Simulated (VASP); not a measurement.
Wanted: the native input for a VASP 6.6.1 run.

* Task: single point
* Functional: PBE
* Potentials or basis: VASP PAW PBE potentials, release 64 (Cr_sv)
* Cutoff: 600 eV
* k mesh: 17 × 17 × 9
* Occupations: fermi-dirac, width 0.1 eV
* Spin: no spin polarisation
* Dipole correction: no
* Second run: valence_matched
* Further INCAR settings: ALGO = Normal; EDIFF = 1e-06; NBANDS = 21

The structure of Cr lies in POSCAR:

```
Cr
1.0
    2.1583554948      0.0000000000      0.0000000000
   -1.0791777474      1.8691906889      0.0000000000
    0.0000000000      0.0000000000      3.5478566897
Cr
2
Direct
    0.3333333333      0.6666666667      0.2500000000
    0.6666666667      0.3333333333      0.7500000000
```

The input as run:

INCAR

```
SYSTEM = Cr
PREC = Accurate
ENCUT = 600
EDIFF = 1E-6
ISMEAR = -1
SIGMA = 0.1
LREAL = .False.
LASPH = .True.
NELM = 120
ALGO = Normal
ISIF = 2
LWAVE = .False.
LCHARG = .False.
GGA = PE
NBANDS = 21
GGA_COMPAT = .False.
```

KPOINTS

```
regular mesh
0
Gamma
  17 17 9
  0 0 0
```

Potentials or basis: VASP PAW PBE potentials, release 64 (Cr_sv).

Launch:

```bash
$ cat potpaw_PBE.64/Cr_sv/POTCAR > POTCAR
$ mpirun -np 1 vasp_std > vasp.out
```

Results of the run:

```yaml
Pressure: 314.5 GPa
Band_gap_on_the_k_mesh: zero (band 14 reaches 25.54 eV, above the bottom of band 15 at 22.59 eV)
```

Caveat: the run has no spin polarisation.

It took 2.1 min on 1 thread of AMD EPYC 7R43 64-Core Processor (Zen 3), with other jobs on the host, peak memory 0.13 GiB.
